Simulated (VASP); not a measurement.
# Al15ZnO24 (a cell with a defect) in VASP: further runs

The runs below take Al15ZnO24 (a cell with a defect) through single point, with PBE.

Everything below comes from runs of VASP 6.6.1. Logs are shortened: lines on timing, memory, paths and dates and some standing lists are left out, and cuts for length are marked.

## 1. The cell of the first run

The cell holds a defect, 40 atoms: a = 5.181 Å, b = 10.361 Å, c = 10.361 Å, α = 55.29°, β = 55.29°, γ = 55.29°.

## 2. Single point, PBE

The input, INCAR:

```
SYSTEM = Al15ZnO24
PREC = Accurate
ENCUT = 520
EDIFF = 1E-6
ISMEAR = -1
SIGMA = 0.01
LREAL = Auto
LASPH = .True.
NELM = 120
ALGO = Normal
ISIF = 2
LWAVE = .False.
LCHARG = .False.
GGA = PE
NELECT = 200.0
NBANDS = 126
GGA_COMPAT = .False.
```

The input, KPOINTS:

```
Automatic mesh
0
Gamma
  1 1 1
  0.25 0.25 0.25
```

The input, POSCAR:

```
Al15ZnO24
1.0
    2.4039417622      1.3879164235      4.3742070937
   -4.8078835245      2.7758328471      8.7484141875
    0.0000000000     -5.5516656942      8.7484141875
Al Zn O
15 1 24
Direct
    0.6525919468      0.3248928590      0.3212913962
    0.1478702985      0.0735220593      0.0740035623
    0.3548902238      0.1742177158      0.1753746640
    0.6464009479      0.3232987461      0.8265855054
    0.8504263785      0.4257310921      0.9277461749
    0.1514296828      0.0718803835      0.5735781329
    0.3471371182      0.1746099308      0.6799198511
    0.6419568228      0.8287277047      0.3249450504
    0.8559579801      0.9260114675      0.4251678318
    0.1506500577      0.5745698878      0.0708352228
    0.3519583504      0.6803414431      0.1726376579
    0.6502898437      0.8248767587      0.8234067502
    0.8499012310      0.9278119684      0.9255546214
    0.1440253676      0.5748385859      0.5753484494
    0.3513040079      0.6771182129      0.6776598433
    0.8565844659      0.4285598191      0.4284171428
    0.4448595668      0.0276590763      0.3745084098
    0.9468272431      0.1249363347      0.2774744272
    0.0559991256      0.3773236982      0.2121271677
    0.7501740301      0.2218712651      0.0287153715
    0.2714447982      0.2669563049      0.4728787277
    0.5514393376      0.4731133807      0.1249791369
    0.4434577260      0.0276971853      0.8756124743
    0.9419409707      0.1265071691      0.7770306925
    0.0550938700      0.3752183371      0.7217062604
    0.7521316446      0.2134233633      0.5275459399
    0.2494850873      0.2773288383      0.9722218729
    0.5315569758      0.4747911818      0.6361503988
    0.4215752870      0.5280920802      0.3761351962
    0.9450423369      0.6384308962      0.2651882869
    0.0574800578      0.8763785330      0.2220894169
    0.7505135127      0.7223361809      0.0282215956
    0.2506651241      0.7771874971      0.4724798130
    0.5569091127      0.9730766830      0.1240652591
    0.4462017195      0.5287334475      0.8747552349
    0.9391985727      0.6254939230      0.7809304851
    0.0568119586      0.8746278732      0.7228598664
    0.7497591409      0.7215487660      0.5279144688
    0.2493091950      0.7802847752      0.9698725517
    0.5591758727      0.9689184680      0.6258492842
```

Potentials or basis: VASP PAW PBE potentials, release 64 (Al, Zn, O).

Command:

```bash
cat potpaw_PBE.64/Al/POTCAR potpaw_PBE.64/Zn/POTCAR potpaw_PBE.64/O/POTCAR > POTCAR
mpirun -np 1 vasp_std > vasp.out
```

OUTCAR:

```text
SYSTEM = Al15ZnO24
   PREC = Accurate
   ENCUT = 520
   EDIFF = 1E-6
   ISMEAR = -1
   LREAL = Auto
   LASPH = .True.
   NELM = 120
   ISIF = 2
   GGA = PE
   NELECT = 200.0

 ion  position               nearest neighbor table
   1  0.653  0.325  0.321-  21 1.86  18 1.87  22 1.87  19 1.96  29 1.98  26 1.98  16 2.74   3 2.81
                            11 2.85   7 2.87   5 3.22   9 3.26
   2  0.148  0.074  0.074-  31 1.86  23 1.87  20 1.87  27 1.99  18 1.99  34 1.99   3 2.67  13 2.81
                             9 2.81   5 2.82  11 3.22   7 3.22   3 3.24
   3  0.355  0.174  0.175-  20 1.87  17 1.87  19 1.87  34 1.97  18 1.98  27 1.99   2 2.67   8 2.77
                             4 2.79   1 2.81   2 3.24   6 3.26  10 3.27
   4  0.646  0.323  0.827-  28 1.86  27 1.87  24 1.87  20 1.98  35 1.99  25 1.99   5 2.67   3 2.79
                             7 2.81  15 2.83  13 3.24   5 3.25
   5  0.850  0.426  0.928-  22 1.87  27 1.87  36 1.87  35 1.98  20 1.98  25 2.00   4 2.67  10 2.80
                             2 2.82  14 2.82   1 3.22   4 3.25  12 3.26
   6  0.151  0.072  0.574-  37 1.87  17 1.87  26 1.88  21 1.96  40 1.99  24 2.00   7 2.69  13 2.82
                             9 2.82  16 2.85  15 3.22   3 3.26   7 3.28
   7  0.347  0.175  0.680-  23 1.86  25 1.87  26 1.88  21 1.97  24 1.97  40 2.01   6 2.69  12 2.80
                             4 2.81   1 2.87   2 3.22  14 3.27   6 3.28
   8  0.642  0.829  0.325-  30 1.87  33 1.87  34 1.87  17 1.94  38 1.98  31 2.00   9 2.66   3 2.77
                            15 2.83  11 2.85   9 3.22  13 3.27
   9  0.856  0.926  0.425-  33 1.87  18 1.87  40 1.88  31 1.98  17 2.00  38 2.00   8 2.66   2 2.81
                            14 2.81   6 2.82   8 3.22  12 3.26   1 3.26
  10  0.151  0.575  0.071-  35 1.85  19 1.86  32 1.87  30 1.97  22 1.97  39 2.00  11 2.70   5 2.80
                            13 2.83  16 2.86  15 3.21  11 3.26   3 3.27
  11  0.352  0.680  0.173-  32 1.86  31 1.87  29 1.87  30 1.95  39 1.98  22 2.01  10 2.70  12 2.80
                             8 2.85   1 2.85   2 3.22  10 3.26  14 3.29
  12  0.650  0.825  0.823-  40 1.86  36 1.86  39 1.88  37 1.98  23 1.98  32 1.99  13 2.67  11 2.80
                             7 2.80  15 2.81   9 3.26   5 3.26  13 3.27
  13  0.850  0.928  0.926-  34 1.87  24 1.87  39 1.87  23 1.98  37 1.99  32 1.99  12 2.67   2 2.81
                             6 2.82  10 2.83   4 3.24   8 3.27  12 3.27
  14  0.144  0.575  0.575-  38 1.87  25 1.87  29 1.88  28 1.96  33 1.99  36 2.00  15 2.70   9 2.81
                             5 2.82  16 2.85  15 3.24   7 3.27  11 3.29
  15  0.351  0.677  0.678-  37 1.86  35 1.87  38 1.87  28 1.95  33 2.00  36 2.01  14 2.70  12 2.81
                             8 2.83   4 2.83  10 3.21   6 3.22  14 3.24
  16  0.857  0.429  0.428-  21 1.95  28 1.96  30 1.97  26 2.11  19 2.11  29 2.13   1 2.74  14 2.85
                             6 2.85  10 2.86
  17  0.445  0.028  0.375-   6 1.87   3 1.87   8 1.94   9 2.00
  18  0.947  0.125  0.277-   9 1.87   1 1.87   3 1.98   2 1.99
  19  0.056  0.377  0.212-  10 1.86   3 1.87   1 1.96  16 2.11
  20  0.750  0.222  0.029-   3 1.87   2 1.87   4 1.98   5 1.98
  21  0.271  0.267  0.473-   1 1.86  16 1.95   6 1.96   7 1.97
  22  0.551  0.473  0.125-   5 1.87   1 1.87  10 1.97  11 2.01
[... 16 lines left out ...]
  39  0.249  0.780  0.970-  13 1.87  12 1.88  11 1.98  10 2.00
  40  0.559  0.969  0.626-  12 1.86   9 1.88   6 1.99   7 2.01

  LATTYP: Found a base centered monoclinic cell.
 ALAT       =    14.1357249094
 B/A-ratio  =     0.6802457681
 C/A-ratio  =     0.3664920514
 COS(beta)  =    -0.1016821369

  Lattice vectors:

 A1 = (   7.2118252867,  -1.3879164236,  -4.3742070938)
 A2 = (   2.4039417622,   6.9395821177,  -4.3742070938)
 A3 = (   2.4039417622,   1.3879164235,   4.3742070937)

Analysis of symmetry for initial positions (statically):
=====================================================================
 Subroutine PRICEL returns:
 Original cell was already a primitive cell.

 Routine SETGRP: Setting up the symmetry group for a
 base centered monoclinic supercell.

 Subroutine GETGRP returns: Found  1 space group operations
 (whereof  1 operations were pure point group operations)
 out of a pool of  4 trial point group operations.

The static configuration has the point symmetry C_1 .

Analysis of symmetry for dynamics (positions and initial velocities):
=====================================================================
 Subroutine PRICEL returns:
 Original cell was already a primitive cell.

 Routine SETGRP: Setting up the symmetry group for a
 base centered monoclinic supercell.

 Subroutine GETGRP returns: Found  1 space group operations
 (whereof  1 operations were pure point group operations)
 out of a pool of  4 trial point group operations.

The dynamic configuration has the point symmetry C_1 .

 Subroutine INISYM returns: Found  1 space group operations
 (whereof  1 operations are pure point group operations),
 and found     1 'primitive' translations
[... 103 lines left out ...]

Automatic generation of k-mesh.
 Grid dimensions read from file:
 generate k-points for:    1    1    1

 Generating k-lattice:

  Cartesian coordinates                     Fractional coordinates (reciprocal lattice)
     0.207991728  0.120084080  0.076204287     1.000000000  0.000000000  0.000000000
    -0.103995864  0.060042040  0.038102144     0.000000000  1.000000000 -0.000000000
    -0.000000000 -0.120084080  0.038102144    -0.000000000 -0.000000000  1.000000000

  Length of vectors
     0.251967931  0.125983966  0.125983966

  Shift w.r.t. Gamma in fractional coordinates (k-lattice)
     0.250000000  0.250000000  0.250000000

 Subroutine IBZKPT returns following result:
 ===========================================

 Found      1 irreducible k-points:

 Following reciprocal coordinates:
            Coordinates               Weight
  0.250000  0.250000  0.250000      2.000000
   k-points           NKPTS =      1   k-points in BZ     NKDIM =      1   number of bands    NBANDS=    126
   number of dos      NEDOS =    301   number of ions     NIONS =     40
   total plane-waves  NPLWV = 256000
   dimension x,y,z NGX =    40 NGY =   80 NGZ =   80
   dimension x,y,z NGXF=    80 NGYF=  160 NGZF=  160
   ions per type =              15   1  24
   NGX,Y,Z   is equivalent  to a cutoff of  12.84, 12.84, 12.84 a.u.
   NGXF,Y,Z  is equivalent  to a cutoff of  25.67, 25.67, 25.67 a.u.
 SYSTEM =  Al15ZnO24
   PREC   = accura    normal or accurate (medium, high low for compatibility)
   ISTART =      0    job   : 0-new  1-cont  2-samecut
   ICHARG =      2    charge: 1-file 2-atom 10-const
   ISPIN  =      1    spin polarized calculation?
   LNONCOLLINEAR =      F non collinear calculations
   LSORBIT =      F    spin-orbit coupling
   LASPH  =      T    aspherical Exc in radial PAW
   ENCUT  =  520.0 eV  38.22 Ry    6.18 a.u.   9.63 19.27 19.27*2*pi/ulx,y,z
   NELM   =    120;   NELMIN=  2; NELMDL= -5     # of ELM steps
   EDIFF  = 0.1E-05   stopping-criterion for ELM
   LREAL  =      T    real-space projection
   EDIFFG = 0.1E-04   stopping-criterion for IOM
   NSW    =      0    number of steps for IOM
   IBRION =     -1    ionic relax: 0-MD 1-quasi-New 2-CG
   NFREE  =      0    steps in history (QN), initial steepest desc. (CG)
   ISIF   =      2    stress and relaxation
   ISYM   =      2    0-nonsym 1-usesym 2-fastsym
   POTIM  = 0.5000    time-step for ionic-motion
   TEBEG  =    0.0;   TEEND  =   0.0 temperature during run
   PSTRESS=    0.0 pullay stress
   NELECT =     200.0000    total number of electrons
   NUPDOWN=      -1.0000    fix difference up-down
   EMIN   =  10.00;   EMAX   =-10.00  energy-range for DOS
   EFERMI =   0.00;   METHOD = LEGACY
   ISMEAR =    -1;   SIGMA  =   0.01  broadening in eV -4-tet -1-fermi 0-gaus
   EFERMI_NEDOS =   21; number of points for ismear=-14 and -15
   IALGO  =     38    algorithm
   IMIX   =      4    mixing-type and parameters
     AMIX     =   0.40;   BMIX     =  1.00
     AMIX_MAG =   1.60;   BMIX_MAG =  1.00
  volume/ion in A,a.u.               =       8.76        59.09
  Fermi-wavevector in a.u.,A,eV,Ry     =   1.358164  2.566558 25.097435  1.844609
  Thomas-Fermi vector in A             =   2.485021
   LORBIT       =      0    0 simple, 1 ext, 2 COOP (PROOUT), +10 PAW based schemes
   GGA     = PE    functional components
   LHFCALC =     F    Hartree Fock is set to
   AEXX    =    0.0000 exact exchange contribution
   IVDW    =     0    specifies the selected vdW correction
   LEPSILON=     F    determine dielectric tensor
   LRPA    =     F    only Hartree local field effects (RPA)
 non-spin polarized calculation
  energy-cutoff  :      520.00
  volume of cell :      350.27
 maximum number of plane-waves:      9444
 NGX is ok and might be reduce to    40

 number of electron     200.0000005 magnetization

 Free energy of the ion-electron system (eV)
  ---------------------------------------------------
  ext. energy  EPLUGINS =         0.00000000
  ---------------------------------------------------
  free energy    TOTEN  =      -296.06128329 eV

  energy without entropy =     -296.05231654  energy(sigma->0) =     -296.05679991

 E-fermi :   5.5750     XC(G=0): -11.5636

 val. band max:        5.5473198690   @ k =   0.2500   0.2500   0.2500
 cond. band min:       5.6027129637   @ k =   0.2500   0.2500   0.2500
 fundamental gap:      0.0553930947
 Fermi energy:         5.5750164166

 k-point     1 :       0.2500    0.2500    0.2500
  band No.  band energies     occupation
      1     -13.3162      2.00000
      2     -12.4041      2.00000
      3     -12.3319      2.00000
      4     -12.2904      2.00000
      5     -12.2370      2.00000
      6     -12.2068      2.00000
[... 104 lines left out ...]
    111      15.3150      0.00000
    112      15.4790      0.00000
 [bands above 112 left out]

------------------------ aborting loop because EDIFF is reached ----------------------------------------

  FORCE on cell =-STRESS in cart. coord.  units (eV):
  Direction    XX          YY          ZZ          XY          YZ          ZX
  --------------------------------------------------------------------------------------
  -------------------------------------------------------------------------------------
  Total       -3.4878230     -4.6514714     -5.5547774     -0.0437878     -0.2699123     -1.0377363
  in kB      -15.9539117    -21.2766425    -25.4085220     -0.2002932     -1.2346261     -4.7467872
  external PRESSURE =     -20.8796921 kB  Pullay stress =       0.0000000 kB

 VOLUME and BASIS-vectors are now :
 -----------------------------------------------------------------------------
  energy-cutoff  :      520.00
  volume of cell :      350.27
      direct lattice vectors                 reciprocal lattice vectors
     2.403941762  1.387916424  4.374207094     0.207991728  0.120084080  0.076204287
    -4.807883525  2.775832847  8.748414187    -0.103995864  0.060042040  0.038102144
     0.000000000 -5.551665694  8.748414187    -0.000000000 -0.120084080  0.038102144

 POSITION                                       TOTAL-FORCE (eV/Angst)
 -----------------------------------------------------------------------------------
      0.00675      0.02389      8.50766        -0.007126     -0.011175     -0.012269
      0.00199     -0.00153      1.93743         0.008345      0.000255     -0.004486
      0.01552      0.00254      4.61074        -0.005801     -0.016102      0.013473
     -0.00047     -2.79435     12.88716        -0.009584     -0.005805     -0.019755
     -0.00249     -2.78846     15.56072         0.005927      0.017806      0.009979
      0.01844     -2.77461      6.30912        -0.013449      0.009775     -0.013126
[... 32 lines left out ...]
     -3.15219     -2.87245     16.40163        -0.008475     -0.000124     -0.000280
     -3.31422     -0.00886     16.39764         0.012398     -0.002837     -0.007478
 -----------------------------------------------------------------------------------
    total drift:                               -0.011331      0.007944      0.008423

  FREE ENERGIE OF THE ION-ELECTRON SYSTEM (eV)
  ---------------------------------------------------
  free  energy   TOTEN  =      -296.0612832891 eV

  energy  without entropy=     -296.0523165366  energy(sigma->0) =     -296.05679991
```

Run time: 4.6 min. Hardware: 1 thread of Intel Xeon 8481C, shared host; peak memory 0.55 GiB.

Results:

```
Free energy   : -296.0613 eV
Largest force : 0.081 eV/Å
```

Forces in eV/Å, atoms in the order of the input:
```
Al  -0.007 -0.011 -0.012
Al   0.008  0.000 -0.004
Al  -0.006 -0.016  0.013
Al  -0.010 -0.006 -0.020
Al   0.006  0.018  0.010
Al  -0.013  0.010 -0.013
Al  -0.006  0.007  0.007
Al   0.008  0.007 -0.019
Al  -0.005  0.001  0.009
Al  -0.005 -0.011 -0.005
Al   0.008 -0.003  0.009
Al  -0.007  0.004 -0.001
Al   0.007  0.006  0.016
Al   0.012  0.012 -0.013
Al   0.010  0.000  0.004
Zn  -0.010  0.009 -0.003
O   -0.005 -0.001  0.001
O   -0.001 -0.001  0.011
O    0.018  0.031 -0.039
O   -0.008  0.010 -0.010
O    0.073 -0.001  0.034
O    0.001 -0.003  0.005
O   -0.005  0.006 -0.006
O    0.003 -0.006 -0.002
O    0.001 -0.001  0.006
O    0.018 -0.029 -0.022
O    0.004  0.015  0.005
O   -0.033 -0.062  0.039
O   -0.024  0.000 -0.020
O   -0.029  0.044  0.035
O    0.001 -0.004 -0.005
O    0.001 -0.015 -0.003
O   -0.017  0.004 -0.006
O   -0.001 -0.007  0.004
O    0.015  0.003 -0.008
O   -0.008 -0.017 -0.002
O   -0.001  0.007  0.008
O    0.003  0.004  0.006
O   -0.008  0.000  0.000
O    0.012 -0.003 -0.007
```

Caveat: the k points lie up to 1.22 Å⁻¹ apart, too coarse for converged energies, forces and pressures; the cell carries a net charge on a neutralising background, which shifts energy and pressure; the cell is charged against a uniform background, so pressure and absolute levels hang on convention.

(Part 1 of 2 ends here.)
